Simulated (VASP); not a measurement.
BN, 4 atoms in the cell. Symmetry: P6_3mc, No. 186, hexagonal system. The conventional cell has a = 2.554 Å, b = 2.554 Å, c = 4.227 Å, α = 90.00°, β = 90.00°, γ = 120.00°. Within 2.1 Å of B (site symmetry 3m) lie 4 N at 1.57 to 1.58 Å. Within 2.1 Å of N (site symmetry 3m) lie 4 B at 1.57 to 1.58 Å. 

* Program: VASP 6.6.1
* Task: single point
* Functional: PBE
* Potentials or basis: VASP PAW PBE potentials, release 64 (B, N)
* Cutoff: 600 eV
* k mesh: 12 × 12 × 4
* Occupations: gaussian, width 0.1 eV
* Spin: no spin polarisation
* Dipole correction: no
* Further INCAR settings: ALGO = Normal; EDIFF = 1e-06; NBANDS = 16

Potentials or basis: VASP PAW PBE potentials, release 64 (B, N).

Run with:

```bash
$ cat potpaw_PBE.64/B/POTCAR potpaw_PBE.64/N/POTCAR > POTCAR
$ mpirun -np 1 vasp_std > vasp.out
```

Hardware: 1 thread of AMD EPYC (Zen 3), with other jobs on the host.

How long does it take, and how much memory?

It took 27 s on 1 thread of AMD EPYC (Zen 3) (shared host), peak memory 0.12 GiB. Counts: scf iterations 13, k points 57.
